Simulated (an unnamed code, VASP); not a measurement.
**BaF2 in VASP and in the unnamed code**

File INCAR:

```
ALGO = Normal
EDIFF = 1E-8
ENCUT = 1010
GGA_COMPAT = F
ISIF = 2
ISMEAR = -1
LASPH = T
LCHARG = F
LEFG = T
LREAL = F
LWAVE = F
NBANDS = 19
NELM = 120
PREC = Accurate
SIGMA = 0.01
```

File KPOINTS:

```
k-points
0
Gamma
  8 8 8
```

Contents of POSCAR:

```
BaF2
1.0
    0.0000000000      3.0380490000      3.1000500000
    3.0380490000      0.0000000000      3.1000500000
    3.0380490000      3.0380490000      0.0000000000
Ba F
1 2
Direct
    0.0000000000      0.0000000000      0.0000000000
    0.2500000000      0.2500000000      0.2500000000
    0.7500000000      0.7500000000      0.7500000000
```

Input for the unnamed code:

```yaml
crystal:
  lattice:
    - [0.0, 3.038049, 3.10005]
    - [3.038049, 0.0, 3.10005]
    - [3.038049, 3.038049, 0.0]
  atoms:
    - { symbol: Ba, position: [0.0, 0.0, 0.0] }
    - { symbol: F, position: [0.25, 0.25, 0.25] }
    - { symbol: F, position: [0.75, 0.75, 0.75] }
kpoints:
  mp_grid: { grid: [8, 8, 8] }
scf:
  occupations: { method: fermi_dirac, width: 0.01 }
hamiltonian:
  xc: lda
  pseudopotentials: { kind: paw }
output:
  forces: true
  stress: true
  eigenvalues: true
  efg: { contact_densities: true }
```

Change from the starting cell: equal xx and yy strain of -2 %.

Alike in both runs: task electric field gradients; functional LDA; k mesh 8 × 8 × 8; occupations fermi-dirac, width 0.01 eV; no spin polarisation.

```csv
,VASP,unnamed code
version,VASP 6.6.1,unnamed code
potentials or method,"VASP PAW LDA potentials, release 64 (Ba_sv, F_h)","PAW with the unnamed code's default frozen-core files, scalar-relativistic"
plane-wave cutoff (eV),1010,420
valence electrons in the cell,24,24
```

|  | VASP | unnamed code | unnamed code less VASP |
| --- | --- | --- | --- |
| gap on the k mesh at the Fermi level (eV) | 6.54 | 6.61 | +0.067 |
| size of Vzz on the site where it differs most (V/Å²) | 14.4 | 13.9 | -0.53 |

LDA's correlation is that of Perdew and Zunger in VASP and of Perdew and Wang (1992) in the unnamed code.

Neither program's run includes spin-orbit coupling.

Run times:

|  | VASP | unnamed code |
| --- | --- | --- |
| wall time | not given | 3.9 s |
| run on | 1 core | 1 thread |
| processor | AMD EPYC 7R43 (Zen 3) | Arm Neoverse V2 |
| launch command | `mpirun -np 1 vasp_std > vasp.out` | `dft run input.yaml --threads 1 --pin off --max-ram 4096MiB --backend cpu --events-out ev --progress --plain --runs-dir out` |

Each run was timed once on a shared host, so it is rough. A time includes anything else that the run computed. The unnamed code was a development build.
